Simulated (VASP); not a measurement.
Runs of VASP 6.6.1 on B3Ru. The structure is that of space group Fm-3m (No. 225), or close to it. The cells are those of the table. The cell was generated, and may not be a known phase.

| task | level | spin | cell | k mesh | gap on the mesh (eV) | pressure (GPa) | moment (μB) | relaxed volume (Å³/atom) |
| --- | --- | --- | --- | --- | --- | --- | --- | --- |
| relaxation of cell and atoms | PBE | off | relaxed from a = 3.612 Å, angles 60.0°, 4 atoms | 16 × 16 × 16 | none | 0.0 | - | (a) |
| single point | PBE | off | a = 3.612 Å, angles 60.0°, 4 atoms | 6 × 6 × 6 | none | 0.0 | - | - |
| single point | PBE | off | a = 3.610 Å, angles 60.0°, 4 atoms | 16 × 16 × 16 | none | 0.0 | - | - |
| relaxation of cell and atoms | PBE | off | relaxed from a = 3.633 Å, angles 60.0°, 4 atoms | 6 × 6 × 6 | none | 0.0 | - | 8.33 |
| single point | PBEsol | collinear, ferrimagnetic start | a = 3.610 Å, angles 60.0°, 4 atoms | 16 × 16 × 16 | none | -5.8 | 0.00 | - |
| single point | PBE | off | a = 3.633 Å, angles 60.0°, 4 atoms | 6 × 6 × 6 | none | -4.4 | - | - |
| single point | PBE | collinear, ferromagnetic start | a = 3.612 Å, angles 60.0°, 4 atoms | 6 × 6 × 6 | none | 0.0 | 0.00 | - |

Alike in all rows: potentials or basis VASP PAW PBE potentials, release 64 (B, Ru_pv); smearing gaussian 0.1 eV.

Estimate the missing entries.

(a) 8.32.

Caveats: an odd number of electrons without spin polarisation forces a metal (at least some runs); a magnetic or distorted state may lie lower (at least some runs); the cell stands under tension (at least some runs); an empty level that is flat over the whole mesh can mark a ghost state of the potentials, or a narrow d or f band (at least some runs); the PAW data sets were made with another functional, which shifts forces and pressure a little (at least some runs).

A k mesh can miss the band edges, and the runs leave out spin-orbit coupling on Ru.

A gap of «none» marks levels without a gap at the run's occupations.

Wall time of the runs with 4 atoms in the input: PBE single point (4 runs), 7.7 to 71 s each; PBE cell relaxation (2 runs), 26 s to 1.9 min each; PBEsol single point, 3.1 min. They ran on one MPI rank of Intel Xeon 8259CL. Launch command: `mpirun -np 1 vasp_std > vasp.out`. Each time covers all that its run computed. The machines were shared with other jobs.
